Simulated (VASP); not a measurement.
# TePb (CsCl type) (Pm-3m) in VASP: notebook, part 2 of 2

VASP 6.6.1. The steps go on from the part before.

### 3 Single point, PBE

File INCAR:

```
ALGO = Normal ; EDIFF = 1E-6
ENCUT = 520 ; GGA = PE
ISIF = 2 ; ISMEAR = -1
LASPH = True ; LCHARG = True
LELF = True ; LREAL = False
LVHAR = True ; LWAVE = False
NBANDS = 17 ; NELM = 80
PREC = Accurate ; SIGMA = 0.1
```

File KPOINTS:

```
k-points
0
Gamma
  11 11 11
```

File POSCAR:

```
TePb
1.0
    3.8047419538      0.0000000000      0.0000000000
    0.0000000000      3.8047419538      0.0000000000
    0.0000000000      0.0000000000      3.8047419538
Pb Te
1 1
Direct
    0.0000000000      0.0000000000      0.0000000000
    0.5000000000      0.5000000000      0.5000000000
```

Potentials or basis: VASP PAW PBE potentials, release 64 (Pb_d, Te).

Run with:

```
$ cat potpaw_PBE.64/Pb_d/POTCAR potpaw_PBE.64/Te/POTCAR > POTCAR
$ mpirun -np 1 vasp_std > vasp.out
```

OUTCAR:

```text
EDIFF = 1E-6
   ENCUT = 520
   GGA = PE
   ISIF = 2
   ISMEAR = -1
   LASPH = True
   LREAL = False
   NELM = 80
   PREC = Accurate

 ion  position               nearest neighbor table
   1  0.000  0.000  0.000-   2 3.30   2 3.30   2 3.30   2 3.30   2 3.30   2 3.30   2 3.30   2 3.30

   2  0.500  0.500  0.500-   1 3.30   1 3.30   1 3.30   1 3.30   1 3.30   1 3.30   1 3.30   1 3.30

  LATTYP: Found a simple cubic cell.
 ALAT       =     3.8047419538

  Lattice vectors:

 A1 = (   3.8047419538,   0.0000000000,   0.0000000000)
 A2 = (   0.0000000000,   3.8047419538,   0.0000000000)
 A3 = (   0.0000000000,   0.0000000000,   3.8047419538)

Analysis of symmetry for initial positions (statically):
=====================================================================
 Subroutine PRICEL returns:
 Original cell was already a primitive cell.

 Routine SETGRP: Setting up the symmetry group for a
 simple cubic supercell.

 Subroutine GETGRP returns: Found 48 space group operations
 (whereof 48 operations were pure point group operations)
 out of a pool of 48 trial point group operations.

The static configuration has the point symmetry O_h .

Analysis of symmetry for dynamics (positions and initial velocities):
=====================================================================
 Subroutine PRICEL returns:
 Original cell was already a primitive cell.

 Routine SETGRP: Setting up the symmetry group for a
 simple cubic supercell.

 Subroutine GETGRP returns: Found 48 space group operations
 (whereof 48 operations were pure point group operations)
 out of a pool of 48 trial point group operations.

The dynamic configuration has the point symmetry O_h .

 Subroutine INISYM returns: Found 48 space group operations
 (whereof 48 operations are pure point group operations),
 and found     1 'primitive' translations

----------------------------------------------------------------------------------------

                                     Primitive cell

  volume of cell :      55.0777

  direct lattice vectors                    reciprocal lattice vectors
     3.804741954  0.000000000  0.000000000     0.262829914  0.000000000  0.000000000
     0.000000000  3.804741954  0.000000000     0.000000000  0.262829914  0.000000000
     0.000000000  0.000000000  3.804741954     0.000000000  0.000000000  0.262829914

  length of vectors
     3.804741954  3.804741954  3.804741954     0.262829914  0.262829914  0.262829914

  position of ions in fractional coordinates (direct lattice)
     0.000000000  0.000000000  0.000000000
     0.500000000  0.500000000  0.500000000

  ion indices of the primitive-cell ions
   primitive index   ion index
                 1           1
                 2           2

----------------------------------------------------------------------------------------

 KPOINTS: k-points

Automatic generation of k-mesh.
 Grid dimensions read from file:
 generate k-points for:   11   11   11

 Generating k-lattice:

  Cartesian coordinates                     Fractional coordinates (reciprocal lattice)
     0.023893629  0.000000000  0.000000000     0.090909091  0.000000000  0.000000000
     0.000000000  0.023893629  0.000000000     0.000000000  0.090909091  0.000000000
     0.000000000  0.000000000  0.023893629     0.000000000  0.000000000  0.090909091

  Length of vectors
     0.023893629  0.023893629  0.023893629

  Shift w.r.t. Gamma in fractional coordinates (k-lattice)
     0.000000000  0.000000000  0.000000000

 Subroutine IBZKPT returns following result:
 ===========================================

 Found     56 irreducible k-points:

 Following reciprocal coordinates:
            Coordinates               Weight
  0.000000  0.000000  0.000000      1.000000
  0.090909  0.000000  0.000000      6.000000
  0.181818  0.000000  0.000000      6.000000
  0.272727  0.000000  0.000000      6.000000
  0.363636  0.000000  0.000000      6.000000
  0.454545  0.000000  0.000000      6.000000
[... 16 lines left out ...]
  0.181818  0.090909  0.090909     24.000000
  0.272727  0.090909  0.090909     24.000000
 [... further k-points ...]
   k-points           NKPTS =     56   k-points in BZ     NKDIM =     56   number of bands    NBANDS=     17
   number of dos      NEDOS =    301   number of ions     NIONS =      2
   total plane-waves  NPLWV =  21952
   dimension x,y,z NGX =    28 NGY =   28 NGZ =   28
   dimension x,y,z NGXF=    56 NGYF=   56 NGZF=   56
   ions per type =               1   1
   NGX,Y,Z   is equivalent  to a cutoff of  12.23, 12.23, 12.23 a.u.
   NGXF,Y,Z  is equivalent  to a cutoff of  24.47, 24.47, 24.47 a.u.
 SYSTEM =  unknown system
   PREC   = accura    normal or accurate (medium, high low for compatibility)
   ISTART =      0    job   : 0-new  1-cont  2-samecut
   ICHARG =      2    charge: 1-file 2-atom 10-const
   ISPIN  =      1    spin polarized calculation?
   LNONCOLLINEAR =      F non collinear calculations
   LSORBIT =      F    spin-orbit coupling
   LASPH  =      T    aspherical Exc in radial PAW
   ENCUT  =  520.0 eV  38.22 Ry    6.18 a.u.   7.07  7.07  7.07*2*pi/ulx,y,z
   NELM   =     80;   NELMIN=  2; NELMDL= -5     # of ELM steps
   EDIFF  = 0.1E-05   stopping-criterion for ELM
   LREAL  =      F    real-space projection
   EDIFFG = 0.1E-04   stopping-criterion for IOM
   NSW    =      0    number of steps for IOM
   IBRION =     -1    ionic relax: 0-MD 1-quasi-New 2-CG
   NFREE  =      0    steps in history (QN), initial steepest desc. (CG)
   ISIF   =      2    stress and relaxation
   ISYM   =      2    0-nonsym 1-usesym 2-fastsym
   POTIM  = 0.5000    time-step for ionic-motion
   TEBEG  =    0.0;   TEEND  =   0.0 temperature during run
   PSTRESS=    0.0 pullay stress
   NELECT =      20.0000    total number of electrons
   NUPDOWN=      -1.0000    fix difference up-down
   EMIN   =  10.00;   EMAX   =-10.00  energy-range for DOS
   EFERMI =   0.00;   METHOD = LEGACY
   ISMEAR =    -1;   SIGMA  =   0.10  broadening in eV -4-tet -1-fermi 0-gaus
   EFERMI_NEDOS =   21; number of points for ismear=-14 and -15
   IALGO  =     38    algorithm
   IMIX   =      4    mixing-type and parameters
     AMIX     =   0.40;   BMIX     =  1.00
     AMIX_MAG =   1.60;   BMIX_MAG =  1.00
  volume/ion in A,a.u.               =      27.54       185.84
  Fermi-wavevector in a.u.,A,eV,Ry     =   1.167955  2.207116 18.559979  1.364120
  Thomas-Fermi vector in A             =   2.304449
   LORBIT       =      0    0 simple, 1 ext, 2 COOP (PROOUT), +10 PAW based schemes
   GGA     = PE    functional components
   LHFCALC =     F    Hartree Fock is set to
   AEXX    =    0.0000 exact exchange contribution
   IVDW    =     0    specifies the selected vdW correction
   LEPSILON=     F    determine dielectric tensor
   LRPA    =     F    only Hartree local field effects (RPA)
 non-spin polarized calculation
  energy-cutoff  :      520.00
  volume of cell :       55.08
 maximum number of plane-waves:      1503
   NGX = 15   NGY = 15   NGZ = 15

 number of electron      20.0000000 magnetization

 Free energy of the ion-electron system (eV)
  ---------------------------------------------------
  ext. energy  EPLUGINS =         0.00000000
  ---------------------------------------------------
  free energy    TOTEN  =        -6.88802879 eV

  energy without entropy =       -6.84539254  energy(sigma->0) =       -6.86671066

 E-fermi :   8.1640     XC(G=0): -10.4001

 val. band max:        8.1339172956   @ k =   0.2727   0.1818   0.0909
 cond. band min:       8.2255683390   @ k =   0.2727   0.0909   0.0909
 fundamental gap:      0.0916510433
 Fermi energy:         8.1639634587

 k-point     1 :       0.0000    0.0000    0.0000
  band No.  band energies     occupation
      1      -8.8876      2.00000
      2      -8.8876      2.00000
      3      -8.7539      2.00000
      4      -8.7539      2.00000
      5      -8.7539      2.00000
      6      -5.0219      2.00000
[... 9 lines left out ...]
     16      19.9262      0.00000
     17      19.9300      0.00000
[... 441 lines left out ...]
 k-point    24 :       0.2727    0.0909    0.0909
  band No.  band energies     occupation
      1      -8.8695      2.00000
      2      -8.8157      2.00000
      3      -8.7886      2.00000
      4      -8.7846      2.00000
      5      -8.7589      2.00000
      6      -4.1639      2.00000
[... 9 lines left out ...]
     16      17.5195      0.00000
     17      17.6107      0.00000

 [... further k-points ...]

------------------------ aborting loop because EDIFF is reached ----------------------------------------

  FORCE on cell =-STRESS in cart. coord.  units (eV):
  Direction    XX          YY          ZZ          XY          YZ          ZX
  --------------------------------------------------------------------------------------
  -------------------------------------------------------------------------------------
  Total        2.7958010      2.7958010      2.7958010     -0.0000000     -0.0000000     -0.0000000
  in kB       81.3282106     81.3282106     81.3282106     -0.0000000     -0.0000000     -0.0000000
  external PRESSURE =      81.3282106 kB  Pullay stress =       0.0000000 kB

 VOLUME and BASIS-vectors are now :
 -----------------------------------------------------------------------------
  energy-cutoff  :      520.00
  volume of cell :       55.08
      direct lattice vectors                 reciprocal lattice vectors
     3.804741954  0.000000000  0.000000000     0.262829914  0.000000000  0.000000000
     0.000000000  3.804741954  0.000000000     0.000000000  0.262829914  0.000000000
     0.000000000  0.000000000  3.804741954     0.000000000  0.000000000  0.262829914

 POSITION                                       TOTAL-FORCE (eV/Angst)
 -----------------------------------------------------------------------------------
      0.00000      0.00000      0.00000         0.000000      0.000000      0.000000
      1.90237      1.90237      1.90237         0.000000      0.000000      0.000000
 -----------------------------------------------------------------------------------
    total drift:                               -0.000000      0.000000     -0.000000

  FREE ENERGIE OF THE ION-ELECTRON SYSTEM (eV)
  ---------------------------------------------------
  free  energy   TOTEN  =        -6.8880287891 eV

  energy  without entropy=       -6.8453925399  energy(sigma->0) =       -6.86671066
```

Run time: 40 s. Hardware: 1 thread of Intel Xeon Platinum 8259CL at 2.50GHz (Skylake/Cascade Lake), shared host; peak memory 0.19 GiB.

What came out:

* Free energy: -6.8880 eV
* Pressure: 8.1 GPa
* Band gap on the k mesh: zero (bands 10 and 11 overlap by 1.52 eV)

Levels at points of the mesh, in eV from the Fermi level:
| k point | band 6 | band 7 | band 8 | band 9 | band 10 | band 11 | band 12 | band 13 | band 14 | band 15 |
| --- | --- | --- | --- | --- | --- | --- | --- | --- | --- | --- |
| (0.00, 0.00, 0.00) | -13.19 | -6.20 | -1.87 | -1.87 | -1.87 | 3.85 | 3.85 | 6.39 | 6.39 | 6.39 |

Caveat: the cell stands under pressure; spin-orbit coupling is left out, which moves the levels of the heavy elements.

The gap in the log of VASP goes by the Fermi energy; the results here count the filled bands.